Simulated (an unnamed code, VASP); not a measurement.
# One calculation of CdTe, two programs

```
CELL_PARAMETERS angstrom
0.00000 3.27996 3.27996
3.11596 0.00000 3.27996
3.11596 3.27996 0.00000
ATOMIC_POSITIONS crystal
Cd 0.00000 0.00000 0.00000
Te 0.25000 0.25000 0.25000
```

Change from the starting cell: uniaxial_x strain -5.0%.

Alike in both runs: task single point; functional HSE06; k mesh 4 × 4 × 4; no spin polarisation.

|  | VASP | unnamed code |
| --- | --- | --- |
| version | VASP 6.6.1 | unnamed code |
| potentials or method | VASP PAW PBE potentials, release 64 (Cd, Te) | plane waves, PAW |
| plane-wave cutoff (eV) | 520 | 420 |
| occupations | gaussian, width 0.01 eV | fixed |
| valence electrons in the cell | 18 | 36 |

The unnamed code gave:

| Item | Value |
| --- | --- |
| gap on the k mesh at the Fermi level (eV) | 1.59 |
| pressure (GPa) | 2.5 |
| traceless stress, the component that is largest in VASP (GPa) | 0.50 |

**Question.** Which values does VASP return?

**Answer.** gap on the k mesh at the Fermi level (eV): 1.50; pressure (GPa): 2.5; traceless stress, the component that is largest in VASP (GPa): 0.50.

VASP's potentials hold 18 valence electrons a cell and the unnamed code's 36, so a difference there can come from the potentials and not from the codes. The unnamed code's warnings: stress exchange threshold loose, stress scf threshold loose.

The k mesh is coarse, so the values compare programs but aren't converged. Neither program's run includes spin-orbit coupling.

Run times:

- unnamed code: 37 s of wall time on 4 threads of an Intel Xeon at 2.7 GHz, started by `dft run input.yaml --threads 4 --pin off --max-ram 4608MiB --backend cpu --events-out ev --progress --plain --runs-dir out`.

Each time is that of a single run on a shared host, so it is rough. A run may also have computed things that aren't shown. The unnamed code was a development build.
